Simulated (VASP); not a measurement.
# InAsCl2 in VASP: further runs, part 2 of 2

VASP 6.6.1. The steps go on from the part before.

## Step 3: Single point, revPBE+D3(BJ)

Contents of INCAR:

```
  ALGO = Normal
  DIPOL = 0.5 0.5 0.297
  EDIFF = 1E-6
  ENCUT = 400
  GGA = RE
  GGA_COMPAT = F
  IDIPOL = 3
  ISIF = 2
  ISMEAR = 0
  IVDW = 12
  LASPH = T
  LCHARG = T
  LDIPOL = T
  LELF = T
  LREAL = F
  LVACPOTAV = T
  LVHAR = T
  LWAVE = F
  NBANDS = 24
  NELM = 120
  NELMDL = -8
  PREC = Accurate
  SIGMA = 0.05
```

Contents of KPOINTS:

```
k-points
0
Gamma
  6 6 1
```

Contents of POSCAR:

```
InAsCl2
1.0
    4.3353549857      0.0000000000      0.0000000000
   -2.1676774929      3.7545275520      0.0000000000
    0.0000000000      0.0000000000     18.6695325716
In As Cl
1 1 2
Direct
    0.3333333333      0.6666666667      0.2501151303
    0.6666666667      0.3333333333      0.2142528199
    0.1593433996      0.8406566004      0.3615265966
    0.5073232671      0.4926767329      0.3615265966
```

Potentials or basis: VASP PAW PBE potentials, release 64 (In_d, As, Cl).

Started as:

```bash
$ cat potpaw_PBE.64/In_d/POTCAR potpaw_PBE.64/As/POTCAR potpaw_PBE.64/Cl/POTCAR > POTCAR
$ mpirun -np 1 vasp_std > vasp.out
```

Wall time 3.3 min (1 thread of Intel Xeon 8481C, shared host); peak memory 0.34 GiB.

It converged, with:

```
Free energy                : -9.3075 eV
Largest force              : 1.690 eV/Å
Band gap on the k mesh     : zero (bands 16 and 17 overlap by 0.32 eV)
Dispersion energy per atom : -0.379 eV
```

Forces in eV/Å, atoms in the order of the input:
```
In  -0.352  0.203 -1.641
As   0.471 -0.272 -1.223
Cl  -0.486  0.281  1.575
Cl   0.367 -0.212  1.288
```

Levels at points of the mesh, in eV from the Fermi level:
| k point | band 13 | band 14 | band 15 | band 16 | band 17 | band 18 | band 19 | band 20 |
| --- | --- | --- | --- | --- | --- | --- | --- | --- |
| (0.00, 0.00, 0.00) | -1.84 | -1.34 | -0.55 | -0.17 | 0.01 | 0.72 | 4.47 | 4.69 |
| (0.50, 0.00, 0.00) | -3.12 | -1.26 | -0.99 | -0.03 | 0.15 | 2.05 | 4.47 | 6.60 |
| (0.50, 0.50, 0.00) | -2.81 | -1.64 | -1.45 | 0.03 | 0.47 | 2.57 | 4.28 | 6.71 |

Caveat: the PAW data sets were made with another functional, which shifts forces and pressure a little; spin-orbit coupling is left out, which moves the levels of the heavy elements.

## Step 4: Single point, PBE+D3(BJ)

Contents of INCAR:

```
SYSTEM = InAsCl2
ALGO = Normal
DIPOL = 0.5 0.5 0.297
EDIFF = 1E-6
ENCUT = 400
GGA = PE
GGA_COMPAT = .False.
IDIPOL = 3
ISIF = 2
ISMEAR = 0
IVDW = 12
LASPH = .True.
LCHARG = .False.
LDIPOL = .True.
LREAL = .False.
LWAVE = .False.
NBANDS = 24
NELM = 120
NELMDL = -8
PREC = Accurate
SIGMA = 0.05
```

Contents of KPOINTS:

```
k-points
0
Gamma
  6 6 1
  0 0 0
```

POSCAR is that of step 3.

Potentials or basis: VASP PAW PBE potentials, release 64 (In_d, As, Cl).

Started as:

```bash
$ cat potpaw_PBE.64/In_d/POTCAR potpaw_PBE.64/As/POTCAR potpaw_PBE.64/Cl/POTCAR > POTCAR
$ mpirun -np 1 vasp_std > vasp.out
```

OUTCAR:

```text
SYSTEM = InAsCl2
   EDIFF = 1E-6
   ENCUT = 400
   GGA = PE
   ISIF = 2
   ISMEAR = 0
   IVDW = 12
   LASPH = .True.
   LREAL = .False.
   NELM = 120
   NELMDL = -8
   PREC = Accurate
 IVDW          = 12

 ion  position               nearest neighbor table
   1  0.333  0.667  0.250-   3 2.46   4 2.46   2 2.59   2 2.59   2 2.59
   2  0.667  0.333  0.214-   1 2.59   1 2.59   1 2.59
   3  0.159  0.841  0.362-   4 2.45   4 2.45   1 2.46   4 2.61
   4  0.507  0.493  0.362-   3 2.45   3 2.45   1 2.46   3 2.61
[... 548 lines left out ...]
  Direction    XX          YY          ZZ          XY          YZ          ZX
  --------------------------------------------------------------------------------------
  -------------------------------------------------------------------------------------
  Total       8.16476     8.27135     6.59258     0.09231     0.30539    -0.52895
  in kB      43.04677    43.60873    34.75782     0.48668     1.61011    -2.78878
  external pressure =       40.47 kB  Pullay stress =        0.00 kB

 VOLUME and BASIS-vectors are now :
 -----------------------------------------------------------------------------
  energy-cutoff  :      400.00
  volume of cell :      303.89
      direct lattice vectors                 reciprocal lattice vectors
     4.335354986  0.000000000  0.000000000     0.230661619  0.133172548  0.000000000
    -2.167677493  3.754527552  0.000000000     0.000000000  0.266345096  0.000000000
     0.000000000  0.000000000 18.669532572     0.000000000  0.000000000  0.053563205

 POSITION                                       TOTAL-FORCE (eV/Angst)
 -----------------------------------------------------------------------------------
     -0.00000      2.50302      4.66953        -0.356129      0.205611     -1.609320
      2.16768      1.25151      4.00000         0.461738     -0.266584     -1.199128
     -1.13146      3.15627      6.74953        -0.461706      0.266566      1.554154
      1.13146      1.84977      6.74953         0.356098     -0.205593      1.254294
 -----------------------------------------------------------------------------------
    total drift:                               -0.000022      0.000013     -0.000462

  FREE ENERGIE OF THE ION-ELECTRON SYSTEM (eV)
  ---------------------------------------------------
  free  energy   TOTEN  =        -9.6901756037 eV

  energy  without entropy=       -9.6729116845  energy(sigma->0) =       -9.68154364

 vacuum level on the upper side and lower side of the slab         3.141         2.579
```

Run time: 3.2 min. Hardware: 1 thread of Intel Xeon 8481C, shared host; peak memory 0.34 GiB.

Results:

```yaml
Free_energy: -9.6902 eV
Largest_force: 1.661 eV/Å
Band_gap_on_the_k_mesh: zero (bands 16 and 17 overlap by 0.33 eV)
Dispersion_energy_per_atom: -0.190 eV
```

Forces in eV/Å, atoms in the order of the input:
```
In  -0.356  0.206 -1.609
As   0.462 -0.267 -1.199
Cl  -0.462  0.267  1.554
Cl   0.356 -0.206  1.254
```

Levels at points of the mesh, in eV from the Fermi level:
| k point | band 12 | band 13 | band 14 | band 15 | band 16 | band 17 | band 18 | band 19 | band 20 | band 21 |
| --- | --- | --- | --- | --- | --- | --- | --- | --- | --- | --- |
| (0.00, 0.00, 0.00) | -2.61 | -1.85 | -1.35 | -0.56 | -0.17 | 0.01 | 0.66 | 4.57 | 4.66 | 5.04 |
| (0.50, 0.00, 0.00) | -3.95 | -3.13 | -1.26 | -0.99 | -0.02 | 0.16 | 1.99 | 4.41 | 6.50 | 6.75 |
| (0.50, 0.50, 0.00) | -4.05 | -2.82 | -1.64 | -1.45 | 0.04 | 0.48 | 2.51 | 4.22 | 6.67 | 6.76 |

Caveat: spin-orbit coupling is left out, which moves the levels of the heavy elements.

## Step 5: Summary

```csv
level,cell,gap on the mesh (eV),largest force (eV/Å)
PBE+D3(BJ),"as given, atomic positions A",0.22,18.18
revPBE+D3(BJ),"as given, atomic positions B",none,1.69
PBE+D3(BJ),"as given, atomic positions B",none,1.66
```

Alike in all rows: task single point; potentials or basis VASP PAW PBE potentials, release 64 (In_d, As, Cl); no spin polarisation; k mesh 6 × 6 × 1; cutoff (eV) 400; smearing gaussian 0.05 eV.

Caveats: spin-orbit coupling is left out, which moves the levels of the heavy elements; the PAW data sets were made with another functional, which shifts forces and pressure a little (at least some runs).

Total energies depend on the potentials used, so only differences within one code and one set of settings carry meaning.
